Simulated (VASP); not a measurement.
## Mo2Se2S: single point with PBE

The system is Mo2Se2S.

```
Mo Se S
1.0
     4.20996    0.00000    0.00000
    -2.10498    3.64593    0.00000
     0.00000    0.00000    7.36823
Mo Se S
2 2 1
Direct
  0.33333 0.66667 0.08609
  0.66667 0.33333 0.91391
  0.33333 0.66667 0.73913
  0.66667 0.33333 0.26087
  0.00000 0.00000 0.00000
```

```json
{"Program": "VASP 6.6.1", "Task": "single point", "Functional": "PBE", "Potentials or basis": "VASP PAW PBE potentials, release 64 (Mo_sv, Se, S)", "Cutoff": "500 eV", "k mesh": "3 × 3 × 2", "Occupations": "gaussian, width 0.15 eV", "Spin": "collinear spin, ferromagnetic start", "Starting moments": "[1.0, 1.0, 0.0, 0.0, 0.0] μB"}
```

```yaml
Pressure: 0.2 GPa
Largest_force: 0.019 eV/Å
Band_gap_on_the_k_mesh: zero (filled and empty bands overlap)
Net_moment: 0.00 μB per cell
Valence_electrons_inside_the_program's_atomic_spheres: Mo 12.42; Se 3.80; S 3.70
```

Forces in eV/Å, atoms in the order of the input:
```
Mo   0.000  0.000  0.019
Mo   0.000  0.000 -0.019
Se   0.000  0.000 -0.007
Se   0.000  0.000  0.007
S    0.000  0.000  0.000
```

Levels at points of the mesh, in eV from the Fermi level:
Spin up:
| k point | band 20 | band 21 | band 22 | band 23 | band 24 | band 25 | band 26 | band 27 |
| --- | --- | --- | --- | --- | --- | --- | --- | --- |
| (0.00, 0.00, 0.00) | -2.37 | -2.23 | -2.23 | 0.46 | 0.90 | 0.90 | 1.31 | 1.48 |
| (0.00, 0.00, 0.50) | -2.44 | -2.17 | -2.17 | 0.51 | 0.89 | 0.92 | 0.92 | 1.51 |
Spin down:
```tsv
k point	band 19	band 20	band 21	band 22	band 23	band 24	band 25	band 26	band 27	band 28
(0.00, 0.00, 0.00)	-2.37	-2.37	-2.23	-2.23	0.46	0.90	0.90	1.31	1.48	1.48
(0.00, 0.00, 0.50)	-2.44	-2.44	-2.17	-2.17	0.51	0.89	0.92	0.92	1.51	1.51
```

Wall time 61 s on 1 thread of Intel Xeon 6975P-C, on a shared host, peak memory 0.28 GiB.

Caveat: the k points lie up to 0.57 Å⁻¹ apart; this functional lacks dispersion, which binds the layers, so the pressure and a relaxed spacing across them are unreliable.
